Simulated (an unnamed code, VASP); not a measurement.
**ZrBr in VASP and in the unnamed code**

File INCAR:

```
  PREC = Accurate
  ENCUT = 520
  EDIFF = 1E-8
  ISMEAR = -1
  SIGMA = 0.02
  LREAL = False
  LASPH = True
  NELM = 80
  ALGO = Normal
  ISIF = 2
  LWAVE = False
  LCHARG = False
  GGA = CA
  LEFG = True
  NBANDS = 27
```

Contents of KPOINTS:

```
regular mesh
0
Gamma
  10 10 10
```

POSCAR

```
ZrBr
1.0
    1.7397956548      1.0044714896      9.2941994501
   -1.7397956548      1.0044714896      9.2941994501
    0.0000000000     -2.0089429792      9.2941994501
Zr Br
2 2
Direct
    0.2092000000      0.2092000000      0.2092000000
    0.7908000000      0.7908000000      0.7908000000
    0.3917000000      0.3917000000      0.3917000000
    0.6083000000      0.6083000000      0.6083000000
```

Input for the unnamed code:

```yaml
crystal:
  lattice:
    - [1.7397956548, 1.0044714896, 9.2941994501]
    - [-1.7397956548, 1.0044714896, 9.2941994501]
    - [0.0, -2.0089429792, 9.2941994501]
  atoms:
    - { symbol: Zr, position: [0.2092, 0.2092, 0.2092] }
    - { symbol: Zr, position: [0.7908, 0.7908, 0.7908] }
    - { symbol: Br, position: [0.3917, 0.3917, 0.3917] }
    - { symbol: Br, position: [0.6083, 0.6083, 0.6083] }
kpoints:
  mp_grid: { grid: [10, 10, 10] }
scf:
  occupations: { method: fermi_dirac, width: 0.02 }
hamiltonian:
  xc: lda
  pseudopotentials: { kind: all_electron, datasets: crystal }
output:
  forces: true
  stress: true
  eigenvalues: true
  efg: { contact_densities: true }
```

Change from the starting cell: volume scaled by 0.98, crystal datasets.

Alike in both runs: task electric field gradients; functional LDA; k mesh 10 × 10 × 10; occupations fermi-dirac, width 0.02 eV; no spin polarisation.

|  | VASP | unnamed code |
| --- | --- | --- |
| version | VASP 6.6.1 | unnamed code |
| potentials or method | VASP PAW LDA potentials, release 64 (Zr_sv, Br), cutoff 520 eV | all-electron PAW with datasets made for the crystal, scalar-relativistic |

The unnamed code gave:

- pressure (GPa): -1.7
- traceless stress, the component that is largest in VASP (GPa): 0.10
- rms of the force components (eV/Å): 0.194
- size of Vzz on the site where it differs most (V/Å²): 11.7

Q: Estimate VASP's values.

A: Pressure (GPa): -1.5; traceless stress, the component that is largest in VASP (GPa): 0.13; rms of the force components (eV/Å): 0.197; size of Vzz on the site where it differs most (V/Å²): 15.8.

LDA's correlation is that of Perdew and Zunger in VASP and of Perdew and Wang (1992) in the unnamed code. Atom by atom the forces differ by 0.008 eV/Å (rms over components). The unnamed code ran all-electron here, and VASP with PAW potentials.

Cost of the runs:

|  | VASP | unnamed code |
| --- | --- | --- |
| wall time | not given | 25 s |
| run on | 1 core | 1 thread |
| processor | Intel Xeon Platinum 8259CL (Skylake/Cascade Lake) | Intel Xeon 6975P-C (Granite Rapids) |
| launch command | `mpirun -np 1 vasp_std > vasp.out` | `dft run input.yaml --threads 1 --pin off --max-ram 4096MiB --backend cpu --events-out ev --progress --plain --runs-dir out` |

Each run was timed once on a host shared with other jobs, which can slow it. A run may also have computed things that aren't shown. The unnamed code was a development build.
